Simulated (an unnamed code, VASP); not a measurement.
**Te2Mo in VASP and in the unnamed code**

```
CELL_PARAMETERS angstrom
3.22212 0.00000 0.00000
-1.61106 2.79043 0.00000
0.00000 0.00000 17.91271
ATOMIC_POSITIONS crystal
Te 0.33333 0.66667 0.89680
Te 0.33333 0.66667 0.10320
Mo 0.00000 0.00000 0.00000
```

Alike in both runs: task single point; functional PBE; k mesh 12 × 12 × 2; occupations gaussian, width 0.05 eV; no spin polarisation.

```csv
,VASP,unnamed code
version,VASP 6.6.1,unnamed code
potentials or method,"VASP PAW PBE potentials, release 64 (Te, Mo_sv)","scalar-relativistic, plane waves, PAW"
plane-wave cutoff (eV),520,420
valence electrons in the cell,26,46
```

|  | VASP | unnamed code | unnamed code less VASP |
| --- | --- | --- | --- |
| gap on the k mesh at the Fermi level (eV) | 0.59 | 0.59 | +0.001 |
| least direct gap on the mesh (eV) | 1.29 | 1.29 | 0.000 |
| rms of the force components (eV/Å) | 0.719 | 0.712 | -0.0069 |

Atom by atom the forces differ by 0.007 eV/Å (rms over components). The functional is the same, so the differences come from potentials, cutoffs and numerics. VASP's potentials hold 26 valence electrons a cell and the unnamed code's 46, so a difference there can come from the potentials and not from the codes. The unnamed code's warnings: xc potential rough in thin density.

Spin-orbit coupling is off throughout.

Time and hardware:

|  | VASP | unnamed code |
| --- | --- | --- |
| wall time | not given | 34 s |
| run on | 1 core | 1 thread |
| processor | AMD EPYC 9R45 (Zen 5) | Arm Neoverse N1 |
| launch command | `mpirun -np 1 vasp_std > vasp.out` | `dft run input.yaml --threads 1 --pin off --max-ram 2048MiB --backend cpu --events-out ev --progress --plain --runs-dir out` |

Each run was timed once on a host shared with other jobs, which can slow it. A run may also have computed things that aren't shown. The unnamed code was a development build.
